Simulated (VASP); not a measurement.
Here is a VASP 6.6.1 calculation.

File POSCAR:

```
Ge
1.0
    0.0000000000      2.8522904818      2.8522904818
    2.8522904818      0.0000000000      2.8522904818
    2.8522904818      2.8522904818      0.0000000000
Ge
2
Direct
    0.0000000000      0.0000000000      0.0000000000
    0.2500000000      0.2500000000      0.2500000000
```

Contents of INCAR.step1:

```
SYSTEM = Ge
ALGO = Normal
EDIFF = 1E-5
ENCUT = 550
GGA = PE
GGA_COMPAT = .FALSE.
ISMEAR = 0
LASPH = .TRUE.
LCHARG = .FALSE.
LREAL = .FALSE.
LWAVE = .TRUE.
NBANDS = 21
NELM = 120
PREC = Accurate
SIGMA = 0.01
```

INCAR.step2

```
SYSTEM = Ge
ALGO = Normal
EDIFF = 1E-6
ENCUT = 550
GGA_COMPAT = .FALSE.
ISIF = 2
ISMEAR = 0
ISTART = 1
LASPH = .TRUE.
LCHARG = .FALSE.
LMIXTAU = .TRUE.
LREAL = .FALSE.
LWAVE = .FALSE.
METAGGA = R2SCAN
NBANDS = 21
NELM = 120
PREC = Accurate
SIGMA = 0.01
```

The input KPOINTS:

```
k-points
0
G
  6 6 6
  0 0 0
```

Potentials or basis: VASP PAW PBE potentials, release 64 (Ge_d).

Run with:

```bash
$ cat potpaw_PBE.64/Ge_d/POTCAR > POTCAR
$ cp INCAR.step1 INCAR
$ mpirun -np 1 vasp_std > vasp.out
$ cp INCAR.step2 INCAR
$ mpirun -np 1 vasp_std > vasp.out
```

Question: Predict the band gap on the k mesh.

Answer: 0.17 eV.

Question: Predict the pressure.

Answer: -1.1 GPa.

Caveat: the PAW data sets were made with another functional, which shifts forces and pressure a little. A k mesh can miss the band edges.

The r2SCAN single point behind this (2 atoms in its input) took 67 s on one MPI rank of Intel Xeon 8481C. The host was shared, so the time is rough.
